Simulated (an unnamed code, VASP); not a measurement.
# One calculation of Y2Ta2F, two programs

```xyz
5
Lattice="5.4756 0.0000 0.0000 0.0000 5.4756 0.0000 0.0000 0.0000 6.8676" Properties=species:S:1:pos:R:3 pbc="T T T"
Y     2.7378    0.0000    0.0000
Y     0.0000    2.7378    0.0000
Ta    2.7378    2.7378    1.3231
Ta    2.7378    2.7378    5.5445
F     2.7378    2.7378    3.4338
```

Alike in both runs: task single point; functional PBE; k mesh 4 × 4 × 4; occupations gaussian, width 0.1 eV; collinear spin.

```csv
,VASP,unnamed code
version,VASP 6.6.1,unnamed code
potentials or method,"VASP PAW PBE potentials, release 64 (Y_sv, Ta_pv, F)","scalar-relativistic, plane waves, PAW"
plane-wave cutoff (eV),600,420
valence electrons in the cell,51,55
```

|  | VASP | unnamed code | unnamed code less VASP |
| --- | --- | --- | --- |
| gap on the k mesh at the Fermi level (eV) | none | none | - |
| pressure (GPa) | 0.0 | 0.0 | +0.05 |
| traceless stress, the component that is largest in VASP (GPa) | 0.08 | 0.00 | -0.076 |
| rms of the force components (eV/Å) | 0.019 | 0.002 | -0.0172 |
| net moment per atom (μB) | 0.03 | 0.04 | +0.005 |
| size of the moment on the site where the two differ most (μB) | 0.05 | 0.03 | -0.018 |

Site moments also hang on the region over which each program counts them. Atom by atom the forces differ by 0.017 eV/Å (rms over components). A gap of «none» marks a metal or a gap that the smearing closes. With one functional, cell and mesh, what is left measures potentials, basis and numerics. VASP's potentials hold 51 valence electrons a cell and the unnamed code's 55, so a difference there can come from the potentials and not from the codes. The unnamed code's warnings: seeded moment not kept.

Neither program's run includes spin-orbit coupling.

How long it took:

|  | VASP | unnamed code |
| --- | --- | --- |
| wall time | not given | 106 s |
| run on | 1 core | 1 thread |
| processor | Intel Xeon 8259CL | Intel Xeon at 2.5 GHz (Skylake/Cascade Lake) |
| launch command | `mpirun -np 1 vasp_std > vasp.out` | `dft run input.yaml --threads 1 --pin off --max-ram 2560MiB --backend cpu --events-out ev --progress --plain --runs-dir out` |

Each time is that of a single run on a host shared with other jobs, which can slow it. A run may also have computed things that aren't shown. The unnamed code was a development build. These times show the scale of the cost.
